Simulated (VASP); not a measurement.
# ZnO in VASP: a series of runs

Runs on ZnO. Level: PBE. Tasks: single point.

Everything below comes from runs of VASP 6.6.1. Logs are shortened: lines on timing, memory, paths and dates and some standing lists are left out, and cuts for length are marked.

## 1. The cell of the first run

The cell holds a slab with vacuum, 2 atoms: a = 3.199 Å, b = 3.199 Å, c = 28.000 Å, α = 90.00°, β = 90.00°, γ = 120.00°.

## 2. Single point, PBE

INCAR reads:

```
ALGO = Normal
DIPOL = 0.5 0.5 0.500
EDIFF = 1E-6
ENCUT = 520
GGA = PE
GGA_COMPAT = False
IDIPOL = 3
ISIF = 2
ISMEAR = 0
LASPH = True
LCHARG = False
LDIPOL = True
LREAL = False
LWAVE = False
NBANDS = 16
NELM = 120
NELMDL = -8
PREC = Accurate
SIGMA = 0.02
```

KPOINTS reads:

```
k-points
0
Gamma
  9 9 1
```

POSCAR reads:

```
ZnO
1.0
    3.1990000000      0.0000000000      0.0000000000
   -1.5995000000      2.7704152667      0.0000000000
    0.0000000000      0.0000000000     28.0000000000
Zn O
1 1
Direct
    0.3333333333      0.6666666667      0.5000000000
    0.6666666667      0.3333333333      0.5000000000
```

Potentials or basis: VASP PAW PBE potentials, release 64 (Zn, O).

Launch:

```sh
$ cat potpaw_PBE.64/Zn/POTCAR potpaw_PBE.64/O/POTCAR > POTCAR
$ mpirun -np 1 vasp_std > vasp.out
```

OUTCAR:

```text
EDIFF = 1E-6
   ENCUT = 520
   GGA = PE
   ISIF = 2
   ISMEAR = 0
   LASPH = True
   LREAL = False
   NELM = 120
   NELMDL = -8
   PREC = Accurate

 ion  position               nearest neighbor table
   1  0.333  0.667  0.500-   2 1.85   2 1.85   2 1.85
   2  0.667  0.333  0.500-   1 1.85   1 1.85   1 1.85

  LATTYP: Found a hexagonal cell.
 ALAT       =     3.1990000000
 C/A-ratio  =     8.7527352298

  Lattice vectors:

 A1 = (   3.1990000000,   0.0000000000,   0.0000000000)
 A2 = (  -1.5995000000,   2.7704152667,   0.0000000000)
 A3 = (   0.0000000000,   0.0000000000,  28.0000000000)

Analysis of symmetry for initial positions (statically):
=====================================================================
 Subroutine PRICEL returns:
 Original cell was already a primitive cell.

 Routine SETGRP: Setting up the symmetry group for a
 hexagonal supercell.

 Subroutine GETGRP returns: Found 12 space group operations
 (whereof 12 operations were pure point group operations)
 out of a pool of 24 trial point group operations.

The static configuration has the point symmetry D_3h.

Analysis of symmetry for dynamics (positions and initial velocities):
=====================================================================
 Subroutine PRICEL returns:
 Original cell was already a primitive cell.

 Routine SETGRP: Setting up the symmetry group for a
 hexagonal supercell.

 Subroutine GETGRP returns: Found 12 space group operations
 (whereof 12 operations were pure point group operations)
 out of a pool of 24 trial point group operations.

The dynamic configuration has the point symmetry D_3h.

 Subroutine INISYM returns: Found 12 space group operations
 (whereof 12 operations are pure point group operations),
 and found     1 'primitive' translations

----------------------------------------------------------------------------------------

                                     Primitive cell

  volume of cell :     248.1516

  direct lattice vectors                    reciprocal lattice vectors
     3.199000000  0.000000000  0.000000000     0.312597687  0.180478359  0.000000000
    -1.599500000  2.770415267  0.000000000     0.000000000  0.360956717  0.000000000
     0.000000000  0.000000000 28.000000000     0.000000000  0.000000000  0.035714286

  length of vectors
     3.199000000  3.199000000 28.000000000     0.360956717  0.360956717  0.035714286

  position of ions in fractional coordinates (direct lattice)
     0.333333333  0.666666667  0.500000000
     0.666666667  0.333333333  0.500000000

  ion indices of the primitive-cell ions
   primitive index   ion index
                 1           1
                 2           2

----------------------------------------------------------------------------------------

 KPOINTS: k-points

Automatic generation of k-mesh.
 Grid dimensions read from file:
 generate k-points for:    9    9    1

 Generating k-lattice:

  Cartesian coordinates                     Fractional coordinates (reciprocal lattice)
     0.034733076  0.020053151  0.000000000     0.111111111  0.000000000  0.000000000
     0.000000000  0.040106302  0.000000000     0.000000000  0.111111111  0.000000000
     0.000000000  0.000000000  0.035714286     0.000000000  0.000000000  1.000000000

  Length of vectors
     0.040106302  0.040106302  0.035714286

  Shift w.r.t. Gamma in fractional coordinates (k-lattice)
     0.000000000  0.000000000  0.000000000

 Subroutine IBZKPT returns following result:
 ===========================================

 Found     12 irreducible k-points:

 Following reciprocal coordinates:
            Coordinates               Weight
  0.000000  0.000000  0.000000      1.000000
  0.111111 -0.000000  0.000000      6.000000
  0.222222  0.000000  0.000000      6.000000
  0.333333 -0.000000  0.000000      6.000000
  0.444444  0.000000  0.000000      6.000000
  0.111111  0.111111  0.000000      6.000000
  0.222222  0.111111  0.000000     12.000000
  0.333333  0.111111  0.000000     12.000000
  0.444444  0.111111  0.000000      6.000000
  0.222222  0.222222  0.000000      6.000000
  0.333333  0.222222  0.000000     12.000000
  0.333333  0.333333  0.000000      2.000000
   k-points           NKPTS =     12   k-points in BZ     NKDIM =     12   number of bands    NBANDS=     16
   number of dos      NEDOS =    301   number of ions     NIONS =      2
   total plane-waves  NPLWV = 120960
   dimension x,y,z NGX =    24 NGY =   24 NGZ =  210
   dimension x,y,z NGXF=    48 NGYF=   48 NGZF=  420
   ions per type =               1   1
   NGX,Y,Z   is equivalent  to a cutoff of  12.47, 12.47, 12.47 a.u.
   NGXF,Y,Z  is equivalent  to a cutoff of  24.94, 24.94, 24.94 a.u.
 SYSTEM =  unknown system
   PREC   = accura    normal or accurate (medium, high low for compatibility)
   ISTART =      0    job   : 0-new  1-cont  2-samecut
   ICHARG =      2    charge: 1-file 2-atom 10-const
   ISPIN  =      1    spin polarized calculation?
   LNONCOLLINEAR =      F non collinear calculations
   LSORBIT =      F    spin-orbit coupling
   LASPH  =      T    aspherical Exc in radial PAW
   ENCUT  =  520.0 eV  38.22 Ry    6.18 a.u.   5.95  5.95 52.06*2*pi/ulx,y,z
   NELM   =    120;   NELMIN=  2; NELMDL= -8     # of ELM steps
   EDIFF  = 0.1E-05   stopping-criterion for ELM
   LREAL  =      F    real-space projection
   EDIFFG = 0.1E-04   stopping-criterion for IOM
   NSW    =      0    number of steps for IOM
   IBRION =     -1    ionic relax: 0-MD 1-quasi-New 2-CG
   NFREE  =      0    steps in history (QN), initial steepest desc. (CG)
   ISIF   =      2    stress and relaxation
   ISYM   =      2    0-nonsym 1-usesym 2-fastsym
   POTIM  = 0.5000    time-step for ionic-motion
   TEBEG  =    0.0;   TEEND  =   0.0 temperature during run
   PSTRESS=    0.0 pullay stress
   NELECT =      18.0000    total number of electrons
   NUPDOWN=      -1.0000    fix difference up-down
   EMIN   =  10.00;   EMAX   =-10.00  energy-range for DOS
   EFERMI =   0.00;   METHOD = LEGACY
   ISMEAR =     0;   SIGMA  =   0.02  broadening in eV -4-tet -1-fermi 0-gaus
   EFERMI_NEDOS =   21; number of points for ismear=-14 and -15
   IALGO  =     38    algorithm
   IMIX   =      4    mixing-type and parameters
     AMIX     =   0.40;   BMIX     =  1.00
     AMIX_MAG =   1.60;   BMIX_MAG =  1.00
  volume/ion in A,a.u.               =     124.08       837.30
  Fermi-wavevector in a.u.,A,eV,Ry     =   0.682747  1.290205  6.342271  0.466144
  Thomas-Fermi vector in A             =   1.761911
   LORBIT       =      0    0 simple, 1 ext, 2 COOP (PROOUT), +10 PAW based schemes
   GGA     = PE    functional components
   LHFCALC =     F    Hartree Fock is set to
   AEXX    =    0.0000 exact exchange contribution
   IVDW    =     0    specifies the selected vdW correction
   LEPSILON=     F    determine dielectric tensor
   LRPA    =     F    only Hartree local field effects (RPA)
 non-spin polarized calculation
 Gauss-broadening in eV      SIGMA  =   0.02
  energy-cutoff  :      520.00
  volume of cell :      248.15
 maximum number of plane-waves:      6744
 NGX is ok and might be reduce to    24
   NGX = 11   NGY = 11   NGZ =105

 dipolmoment           0.000000      0.000000      0.000000 electrons x Angstroem

 number of electron      17.9999999 magnetization

 dipolmoment           0.000000      0.000000     -0.000000 electrons x Angstroem

 Free energy of the ion-electron system (eV)
  ---------------------------------------------------
  ext. energy  EPLUGINS =         0.00000000
  ---------------------------------------------------
  free energy    TOTEN  =        -8.41266932 eV

  energy without entropy =       -8.41266932  energy(sigma->0) =       -8.41266932

 E-fermi :  -4.1884     XC(G=0):  -1.4918

 val. band max:       -4.2990030564   @ k =   0.0000   0.0000   0.0000
 cond. band min:      -2.6430738573   @ k =   0.0000   0.0000   0.0000
 fundamental gap:      1.6559291991
 Fermi energy:        -4.1884376788

 k-point     1 :       0.0000    0.0000    0.0000
  band No.  band energies     occupation
      1     -22.3739      2.00000
      2     -10.8942      2.00000
      3     -10.8942      2.00000
      4      -9.2558      2.00000
      5      -9.2114      2.00000
      6      -9.2114      2.00000
[... 8 lines left out ...]
     15       1.6460      0.00000
     16       1.7115      0.00000

 k-point     2 :       0.1111   -0.0000    0.0000
  band No.  band energies     occupation
      1     -22.3107      2.00000
      2     -10.9253      2.00000
      3     -10.8012      2.00000
      4      -9.3369      2.00000
      5      -9.2383      2.00000
      6      -9.2172      2.00000
[... 8 lines left out ...]
     15       1.9032      0.00000
     16       1.9211      0.00000

 k-point     3 :       0.2222    0.0000    0.0000
  band No.  band energies     occupation
      1     -22.1472      2.00000
      2     -10.9599      2.00000
      3     -10.5410      2.00000
      4      -9.5713      2.00000
      5      -9.2318      2.00000
      6      -9.1949      2.00000
[... 8 lines left out ...]
     15       2.5501      0.00000
     16       2.6593      0.00000

 k-point     4 :       0.3333   -0.0000    0.0000
  band No.  band energies     occupation
      1     -21.9551      2.00000
      2     -10.8940      2.00000
      3     -10.1828      2.00000
      4      -9.7638      2.00000
      5      -9.2485      2.00000
      6      -9.1404      2.00000
[... 8 lines left out ...]
     15       3.5979      0.00000
     16       3.8510      0.00000

 k-point     5 :       0.4444    0.0000    0.0000
  band No.  band energies     occupation
      1     -21.8262      2.00000
      2     -10.7431      2.00000
      3      -9.8892      2.00000
      4      -9.8654      2.00000
      5      -9.2593      2.00000
      6      -9.0812      2.00000
[... 8 lines left out ...]
     15       4.7779      0.00000
     16       4.8936      0.00000

 k-point     6 :       0.1111    0.1111    0.0000
  band No.  band energies     occupation
      1     -22.1972      2.00000
      2     -10.9558      2.00000
      3     -10.6231      2.00000
      4      -9.5056      2.00000
      5      -9.2313      2.00000
      6      -9.2082      2.00000
[... 8 lines left out ...]
     15       2.3406      0.00000
     16       2.4123      0.00000

 k-point     7 :       0.2222    0.1111    0.0000
  band No.  band energies     occupation
      1     -22.0191      2.00000
      2     -10.9237      2.00000
      3     -10.3026      2.00000
      4      -9.6958      2.00000
      5      -9.2560      2.00000
      6      -9.1608      2.00000
[... 8 lines left out ...]
     15       3.1844      0.00000
     16       3.4035      0.00000

 k-point     8 :       0.3333    0.1111    0.0000
  band No.  band energies     occupation
      1     -21.8580      2.00000
      2     -10.7686      2.00000
      3      -9.9407      2.00000
      4      -9.8249      2.00000
      5      -9.2784      2.00000
      6      -9.1016      2.00000
[... 8 lines left out ...]
     15       4.4216      0.00000
     16       4.5385      0.00000

 k-point     9 :       0.4444    0.1111    0.0000
  band No.  band energies     occupation
      1     -21.7932      2.00000
      2     -10.6453      2.00000
      3      -9.8692      2.00000
      4      -9.7604      2.00000
      5      -9.2874      2.00000
      6      -9.0451      2.00000
[... 8 lines left out ...]
     15       5.6502      0.00000
     16       5.7674      0.00000

 k-point    10 :       0.2222    0.2222    0.0000
  band No.  band energies     occupation
      1     -21.8713      2.00000
      2     -10.7654      2.00000
      3      -9.9475      2.00000
      4      -9.7963      2.00000
      5      -9.3003      2.00000
      6      -9.1094      2.00000
[... 8 lines left out ...]
     15       4.2494      0.00000
     16       4.5930      0.00000

 k-point    11 :       0.3333    0.2222    0.0000
  band No.  band energies     occupation
      1     -21.7737      2.00000
      2     -10.5397      2.00000
      3      -9.8463      2.00000
      4      -9.6194      2.00000
      5      -9.3349      2.00000
      6      -8.9848      2.00000
[... 8 lines left out ...]
     15       5.4833      0.00000
     16       5.5151      0.00000

 k-point    12 :       0.3333    0.3333    0.0000
  band No.  band energies     occupation
      1     -21.7408      2.00000
      2     -10.4019      2.00000
      3      -9.8464      2.00000
      4      -9.4687      2.00000
      5      -9.3650      2.00000
      6      -8.5154      2.00000
[... 8 lines left out ...]
     15       6.5236      0.00000
     16       7.0405      0.00000

------------------------ aborting loop because EDIFF is reached ----------------------------------------

 vacuum level on the upper side and lower side of the slab       (xc-potential included)        -0.009        -0.009

  FORCE on cell =-STRESS in cart. coord.  units (eV):
  Direction    XX          YY          ZZ          XY          YZ          ZX
  --------------------------------------------------------------------------------------
  -------------------------------------------------------------------------------------
  Total        2.5207775      2.5207775     -0.0244284      0.0000000      0.0000000      0.0000000
  in kB       16.2752609     16.2752609     -0.1577205      0.0000000      0.0000000      0.0000000
  external PRESSURE =      10.7976005 kB  Pullay stress =       0.0000000 kB

 VOLUME and BASIS-vectors are now :
 -----------------------------------------------------------------------------
  energy-cutoff  :      520.00
  volume of cell :      248.15
      direct lattice vectors                 reciprocal lattice vectors
     3.199000000  0.000000000  0.000000000     0.312597687  0.180478359  0.000000000
    -1.599500000  2.770415267  0.000000000     0.000000000  0.360956717  0.000000000
     0.000000000  0.000000000 28.000000000     0.000000000  0.000000000  0.035714286

 POSITION                                       TOTAL-FORCE (eV/Angst)
 -----------------------------------------------------------------------------------
     -0.00000      1.84694     14.00000         0.000000     -0.000000      0.000000
      1.59950      0.92347     14.00000         0.000000      0.000000      0.000000
 -----------------------------------------------------------------------------------
    total drift:                                0.000001     -0.000000     -0.000000

  FREE ENERGIE OF THE ION-ELECTRON SYSTEM (eV)
  ---------------------------------------------------
  free  energy   TOTEN  =        -8.4126693187 eV

  energy  without entropy=       -8.4126693187  energy(sigma->0) =       -8.41266932

 vacuum level on the upper side and lower side of the slab         0.593         0.593
```

It took 73 s on 1 thread of Intel Xeon 8481C, shared host; peak memory 0.35 GiB.

Results:

| Quantity | Value |
| --- | --- |
| Free energy | -8.4127 eV |
| Band gap on the k mesh | 1.66 eV |

## 3. Single point, PBE

This run uses another cell than the first one.

INCAR reads:

```
  ALGO = Normal
  DIPOL = 0.5 0.5 0.500
  EDIFF = 1E-6
  ENCUT = 520
  GGA = PE
  GGA_COMPAT = False
  IDIPOL = 3
  ISIF = 2
  ISMEAR = 0
  LASPH = True
  LCHARG = True
  LDIPOL = True
  LELF = True
  LREAL = False
  LVACPOTAV = True
  LVHAR = True
  LWAVE = False
  NBANDS = 16
  NELM = 120
  NELMDL = -8
  PREC = Accurate
  SIGMA = 0.02
```

KPOINTS is that of step 2.

POSCAR reads:

```
ZnO
1.0
    3.1140000000      0.0000000000      0.0000000000
   -1.5570000000      2.6968031074      0.0000000000
    0.0000000000      0.0000000000     28.0000000000
Zn O
1 1
Direct
    0.3333333333      0.6666666667      0.5000000000
    0.6666666667      0.3333333333      0.5000000000
```

Potentials or basis: VASP PAW PBE potentials, release 64 (Zn, O).

Launch:

```sh
$ cat potpaw_PBE.64/Zn/POTCAR potpaw_PBE.64/O/POTCAR > POTCAR
$ mpirun -np 1 vasp_std > vasp.out
```

It took 76 s on 1 thread of Intel Xeon (Emerald Rapids), shared host; peak memory 0.35 GiB.

The run converged. Its results:

```
Free energy            : -8.1974 eV
Band gap on the k mesh : 1.61 eV
```

Levels at points of the mesh, in eV from the valence-band top:
| k point | band 7 | band 8 | band 9 | band 10 | band 11 | band 12 |
| --- | --- | --- | --- | --- | --- | --- |
| (0.00, 0.00, 0.00) | -3.67 | 0.00 | 0.00 | 1.61 | 3.85 | 4.47 |

(Part 1 of 2 ends here.)
